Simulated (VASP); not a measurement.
# La2TeS2 (I4/mmm) in VASP: single point with PBE

Aim: the single point of La2TeS2 with PBE.

Everything below comes from runs of VASP 6.6.1. Logs are shortened: lines on timing, memory, paths and dates and some standing lists are left out, and cuts for length are marked.

### 1 The cell of the first run

It takes space group I4/mmm (No. 139, tetragonal). The conventional cell has a = 4.422 Å, b = 4.422 Å, c = 14.047 Å, α = 90.00°, β = 90.00°, γ = 90.00°. Within 5.0 Å of Te (site symmetry 4/mmm) lie 10 La at 3.84 to 4.80 Å and 8 S at 4.15 Å and 4 Te at 4.42 Å. S (site symmetry -4m2) has 4 La at 2.56 Å and 4 S at 3.13 Å within 3.4 Å. Within 3.4 Å of La (site symmetry 4mm) lie 4 S at 2.56 Å.

### 2 Single point, PBE

The input, INCAR:

```
SYSTEM = La2TeS2
PREC = Accurate
ENCUT = 500
EDIFF = 1E-6
ISMEAR = 1
SIGMA = 0.0753
LREAL = .False.
LASPH = .True.
NELM = 200
ALGO = Normal
ISIF = 2
LWAVE = .False.
LCHARG = .False.
GGA = PE
NBANDS = 28
GGA_COMPAT = .False.
LMAXMIX = 6
```

The input, KPOINTS:

```
regular mesh
0
Gamma
  6 6 6
  0 0 0
```

The input, POSCAR:

```
La2TeS2
1.0
    0.0000000000      4.4224620000      0.0000000000
    4.4224620000      0.0000000000      0.0000000000
    2.2112310000      2.2112310000     -7.0234250000
Te S La
1 2 2
Direct
    0.0000000000      0.0000000000      0.0000000000
    0.2500000000      0.7500000000      0.5000000000
    0.7500000000      0.2500000000      0.5000000000
    0.3417500000      0.3417500000      0.3165000000
    0.6582500000      0.6582500000      0.6835000000
```

Potentials or basis: VASP PAW PBE potentials, release 64 (Te, S, La).

Run with:

```bash
$ cat potpaw_PBE.64/Te/POTCAR potpaw_PBE.64/S/POTCAR potpaw_PBE.64/La/POTCAR > POTCAR
$ mpirun -np 1 vasp_std > vasp.out
```

OUTCAR:

```text
SYSTEM = La2TeS2
   PREC = Accurate
   ENCUT = 500
   EDIFF = 1E-6
   ISMEAR = 1
   LREAL = .False.
   LASPH = .True.
   NELM = 200
   ISIF = 2
   GGA = PE

 ion  position               nearest neighbor table
   1  0.000  0.000  0.000-
   2  0.250  0.750  0.500-   4 2.56   5 2.56   5 2.56   4 2.56
   3  0.750  0.250  0.500-   4 2.56   5 2.56   5 2.56   4 2.56
   4  0.342  0.342  0.316-   2 2.56   3 2.56   2 2.56   3 2.56
   5  0.658  0.658  0.684-   2 2.56   3 2.56   2 2.56   3 2.56

  LATTYP: Found a body centered tetragonal cell.
 ALAT       =     4.4224620000
 C/A-ratio  =     3.1762511470

  Lattice vectors:

 A1 = (  -2.2112310000,   2.2112310000,   7.0234250000)
 A2 = (   2.2112310000,  -2.2112310000,   7.0234250000)
 A3 = (   2.2112310000,   2.2112310000,  -7.0234250000)

Analysis of symmetry for initial positions (statically):
=====================================================================
 Subroutine PRICEL returns:
 Original cell was already a primitive cell.

 Routine SETGRP: Setting up the symmetry group for a
 body centered tetragonal supercell.

 Subroutine GETGRP returns: Found 16 space group operations
 (whereof 16 operations were pure point group operations)
 out of a pool of 16 trial point group operations.

The static configuration has the point symmetry D_4h.

Analysis of symmetry for dynamics (positions and initial velocities):
=====================================================================
 Subroutine PRICEL returns:
 Original cell was already a primitive cell.

 Routine SETGRP: Setting up the symmetry group for a
 body centered tetragonal supercell.

 Subroutine GETGRP returns: Found 16 space group operations
 (whereof 16 operations were pure point group operations)
 out of a pool of 16 trial point group operations.

The dynamic configuration has the point symmetry D_4h.

 Subroutine INISYM returns: Found 16 space group operations
 (whereof 16 operations are pure point group operations),
 and found     1 'primitive' translations

----------------------------------------------------------------------------------------

                                     Primitive cell

  volume of cell :     137.3653

  direct lattice vectors                    reciprocal lattice vectors
     0.000000000  4.422462000  0.000000000     0.000000000  0.226118393  0.071190338
     4.422462000  0.000000000  0.000000000     0.226118393  0.000000000  0.071190338
     2.211231000  2.211231000 -7.023425000     0.000000000  0.000000000 -0.142380676

  length of vectors
     4.422462000  4.422462000  7.688145667     0.237060313  0.237060313  0.142380676

  position of ions in fractional coordinates (direct lattice)
     0.000000000  0.000000000  0.000000000
     0.250000000  0.750000000  0.500000000
     0.750000000  0.250000000  0.500000000
     0.341750000  0.341750000  0.316500000
     0.658250000  0.658250000  0.683500000

  ion indices of the primitive-cell ions
   primitive index   ion index
                 1           1
                 2           2
                 3           3
                 4           4
                 5           5

----------------------------------------------------------------------------------------

 KPOINTS: regular mesh

Automatic generation of k-mesh.
 Grid dimensions read from file:
 generate k-points for:    6    6    6

 Generating k-lattice:

  Cartesian coordinates                     Fractional coordinates (reciprocal lattice)
     0.000000000  0.037686399  0.011865056     0.166666667  0.000000000  0.000000000
     0.037686399  0.000000000  0.011865056     0.000000000  0.166666667  0.000000000
     0.000000000  0.000000000 -0.023730113     0.000000000  0.000000000  0.166666667

  Length of vectors
     0.039510052  0.039510052  0.023730113

  Shift w.r.t. Gamma in fractional coordinates (k-lattice)
     0.000000000  0.000000000  0.000000000

 Subroutine IBZKPT returns following result:
 ===========================================

 Found     30 irreducible k-points:

 Following reciprocal coordinates:
            Coordinates               Weight
  0.000000  0.000000  0.000000      1.000000
  0.166667  0.000000  0.000000      8.000000
  0.333333  0.000000  0.000000      8.000000
  0.500000  0.000000  0.000000      4.000000
  0.166667  0.166667  0.000000      8.000000
  0.333333  0.166667  0.000000     16.000000
[... 16 lines left out ...]
 -0.333333 -0.333333  0.166667      4.000000
 -0.166667 -0.333333  0.166667     16.000000
 [... further k-points ...]
   k-points           NKPTS =     30   k-points in BZ     NKDIM =     30   number of bands    NBANDS=     28
   number of dos      NEDOS =    301   number of ions     NIONS =      5
   total plane-waves  NPLWV =  57344
   dimension x,y,z NGX =    32 NGY =   32 NGZ =   56
   dimension x,y,z NGXF=    64 NGYF=   64 NGZF=  112
   ions per type =               1   2   2
   NGX,Y,Z   is equivalent  to a cutoff of  12.03, 12.03, 12.11 a.u.
   NGXF,Y,Z  is equivalent  to a cutoff of  24.06, 24.06, 24.22 a.u.
 SYSTEM =  La2TeS2
   PREC   = accura    normal or accurate (medium, high low for compatibility)
   ISTART =      0    job   : 0-new  1-cont  2-samecut
   ICHARG =      2    charge: 1-file 2-atom 10-const
   ISPIN  =      1    spin polarized calculation?
   LNONCOLLINEAR =      F non collinear calculations
   LSORBIT =      F    spin-orbit coupling
   LASPH  =      T    aspherical Exc in radial PAW
   ENCUT  =  500.0 eV  36.75 Ry    6.06 a.u.   8.06  8.06 14.02*2*pi/ulx,y,z
   NELM   =    200;   NELMIN=  2; NELMDL= -5     # of ELM steps
   EDIFF  = 0.1E-05   stopping-criterion for ELM
   LREAL  =      F    real-space projection
   EDIFFG = 0.1E-04   stopping-criterion for IOM
   NSW    =      0    number of steps for IOM
   IBRION =     -1    ionic relax: 0-MD 1-quasi-New 2-CG
   NFREE  =      0    steps in history (QN), initial steepest desc. (CG)
   ISIF   =      2    stress and relaxation
   ISYM   =      2    0-nonsym 1-usesym 2-fastsym
   POTIM  = 0.5000    time-step for ionic-motion
   TEBEG  =    0.0;   TEEND  =   0.0 temperature during run
   PSTRESS=    0.0 pullay stress
   NELECT =      40.0000    total number of electrons
   NUPDOWN=      -1.0000    fix difference up-down
   EMIN   =  10.00;   EMAX   =-10.00  energy-range for DOS
   EFERMI =   0.00;   METHOD = LEGACY
   ISMEAR =     1;   SIGMA  =   0.08  broadening in eV -4-tet -1-fermi 0-gaus
   EFERMI_NEDOS =   21; number of points for ismear=-14 and -15
   IALGO  =     38    algorithm
   IMIX   =      4    mixing-type and parameters
     AMIX     =   0.40;   BMIX     =  1.00
     AMIX_MAG =   1.60;   BMIX_MAG =  1.00
  volume/ion in A,a.u.               =      27.47       185.40
  Fermi-wavevector in a.u.,A,eV,Ry     =   1.085098  2.050539 16.020023  1.177438
  Thomas-Fermi vector in A             =   2.221204
   LORBIT       =      0    0 simple, 1 ext, 2 COOP (PROOUT), +10 PAW based schemes
   GGA     = PE    functional components
   LHFCALC =     F    Hartree Fock is set to
   AEXX    =    0.0000 exact exchange contribution
   IVDW    =     0    specifies the selected vdW correction
   LEPSILON=     F    determine dielectric tensor
   LRPA    =     F    only Hartree local field effects (RPA)
 non-spin polarized calculation
 Methfessel and Paxton  Order N= 1 SIGMA  =   0.08
  energy-cutoff  :      500.00
  volume of cell :      137.37
 maximum number of plane-waves:      3540
   NGX = 17   NGY = 17   NGZ = 27

 number of electron      40.0000004 magnetization

 Free energy of the ion-electron system (eV)
  ---------------------------------------------------
  ext. energy  EPLUGINS =         0.00000000
  ---------------------------------------------------
  free energy    TOTEN  =       -28.47885307 eV

  energy without entropy =      -28.47939413  energy(sigma->0) =      -28.47903342

 E-fermi :   6.9074     XC(G=0):  -9.5436

 val. band max:        6.8669188036   @ k =   0.0000   0.0000   0.0000
 cond. band min:       7.6732391271   @ k =   0.0000   0.0000   0.0000
 fundamental gap:      0.8063203235
 Fermi energy:         6.9073703598

 k-point     1 :       0.0000    0.0000    0.0000
  band No.  band energies     occupation
      1     -25.3369      2.00000
      2     -25.2176      2.00000
      3     -10.4721      2.00000
      4      -9.5505      2.00000
      5      -9.5505      2.00000
      6      -9.1510      2.00000
[... 20 lines left out ...]
     27       9.5879      0.00000
     28       9.7711      0.00000

 k-point     2 :       0.1667    0.0000    0.0000
  band No.  band energies     occupation
      1     -25.3242      2.00000
      2     -25.2207      2.00000
      3     -10.5052      2.00000
      4      -9.8125      2.00000
      5      -9.5182      2.00000
      6      -9.2075      2.00000
[... 20 lines left out ...]
     27       9.5693      0.00000
     28       9.6751      0.00000

 k-point     3 :       0.3333    0.0000    0.0000
  band No.  band energies     occupation
      1     -25.2929      2.00000
      2     -25.2329      2.00000
      3     -10.5731      2.00000
      4     -10.2583      2.00000
      5      -9.4332      2.00000
      6      -9.2441      2.00000
[... 20 lines left out ...]
     27       9.5068      0.00000
     28       9.6617      0.00000

 k-point     4 :       0.5000    0.0000    0.0000
  band No.  band energies     occupation
      1     -25.2599      2.00000
      2     -25.2563      2.00000
      3     -10.5363      2.00000
      4     -10.5306      2.00000
      5      -9.3289      2.00000
      6      -9.3234      2.00000
[... 20 lines left out ...]
     27       9.5382      0.00000
     28       9.6805      0.00000

 k-point     5 :       0.1667    0.1667    0.0000
  band No.  band energies     occupation
      1     -25.3121      2.00000
      2     -25.2233      2.00000
      3     -10.5369      2.00000
      4      -9.9589      2.00000
      5      -9.5812      2.00000
      6      -9.2475      2.00000
[... 20 lines left out ...]
     27       9.6202      0.00000
     28       9.8050      0.00000

 k-point     6 :       0.3333    0.1667    0.0000
  band No.  band energies     occupation
      1     -25.2833      2.00000
      2     -25.2328      2.00000
      3     -10.6100      2.00000
      4     -10.3383      2.00000
      5      -9.5241      2.00000
      6      -9.3001      2.00000
[... 463 lines left out ...]
      5      -9.4201      2.00000
      6      -9.3546      2.00000
[... 20 lines left out ...]
     27       9.4892      0.00000
     28       9.8641      0.00000

 k-point    22 :      -0.1667    0.5000    0.1667
  band No.  band energies     occupation
      1     -25.2551      2.00000
      2     -25.2514      2.00000
      3     -10.5928      2.00000
      4     -10.5783      2.00000
      5      -9.4137      2.00000
      6      -9.3906      2.00000
[... 20 lines left out ...]
     27       9.5983      0.00000
     28       9.6559      0.00000

 k-point    23 :      -0.3333   -0.3333    0.1667
  band No.  band energies     occupation
      1     -25.2612      2.00000
      2     -25.2356      2.00000
      3     -10.6991      2.00000
      4     -10.5584      2.00000
      5      -9.5631      2.00000
      6      -9.3188      2.00000
[... 20 lines left out ...]
     27       9.7434      0.00000
     28       9.7912      0.00000

 k-point    24 :      -0.1667   -0.3333    0.1667
  band No.  band energies     occupation
      1     -25.2817      2.00000
      2     -25.2345      2.00000
      3     -10.6012      2.00000
      4     -10.3428      2.00000
      5      -9.5338      2.00000
      6      -9.2844      2.00000
[... 20 lines left out ...]
     27       9.5913      0.00000
     28       9.7330      0.00000

 [... further k-points ...]

------------------------ aborting loop because EDIFF is reached ----------------------------------------

  FORCE on cell =-STRESS in cart. coord.  units (eV):
  Direction    XX          YY          ZZ          XY          YZ          ZX
  --------------------------------------------------------------------------------------
  -------------------------------------------------------------------------------------
  Total       15.8178088     15.8178088      9.4054530      0.0000000      0.0000000      0.0000000
  in kB      184.4929330    184.4929330    109.7016426      0.0000000      0.0000000      0.0000000
  external PRESSURE =     159.5625029 kB  Pullay stress =       0.0000000 kB

 VOLUME and BASIS-vectors are now :
 -----------------------------------------------------------------------------
  energy-cutoff  :      500.00
  volume of cell :      137.37
      direct lattice vectors                 reciprocal lattice vectors
     0.000000000  4.422462000  0.000000000     0.000000000  0.226118393  0.071190338
     4.422462000  0.000000000  0.000000000     0.226118393  0.000000000  0.071190338
     2.211231000  2.211231000 -7.023425000     0.000000000  0.000000000 -0.142380676

 POSITION                                       TOTAL-FORCE (eV/Angst)
 -----------------------------------------------------------------------------------
      0.00000      0.00000      0.00000        -0.000000     -0.000000      0.000000
      4.42246      2.21123     -3.51171        -0.000000     -0.000000      0.000000
      2.21123      4.42246     -3.51171         0.000000      0.000000      0.000000
      2.21123      2.21123     -2.22291        -0.000000     -0.000000      4.965906
      4.42246      4.42246     -4.80051         0.000000      0.000000     -4.965906
 -----------------------------------------------------------------------------------
    total drift:                                0.000000     -0.000000      0.000000

  FREE ENERGIE OF THE ION-ELECTRON SYSTEM (eV)
  ---------------------------------------------------
  free  energy   TOTEN  =       -28.4788530724 eV

  energy  without entropy=      -28.4793941285  energy(sigma->0) =      -28.47903342
```

Wall time 84 s (1 thread of Intel Xeon 8481C, shared host); peak memory 0.31 GiB.

Results:

| Item | Value |
| --- | --- |
| Free energy | -28.4789 eV |
| Pressure | 16.0 GPa |
| Largest force | 4.966 eV/Å |
| Band gap on the k mesh | 0.81 eV |

Forces on the atoms (eV/Å):
```
Te   0.000  0.000  0.000
S    0.000  0.000  0.000
S    0.000  0.000  0.000
La   0.000  0.000  4.966
La   0.000  0.000 -4.966
```

Stress tensor (GPa, compression positive):
```
18.45  0.00  0.00
 0.00 18.45  0.00
 0.00  0.00 10.97
```

Caveat: the stress differs along the axes, from 11 to 18 GPa; spin-orbit coupling is left out, which moves the levels of the heavy elements; forces of over 1 eV/Å act on the atoms, so gaps and moduli don't describe the material at rest.
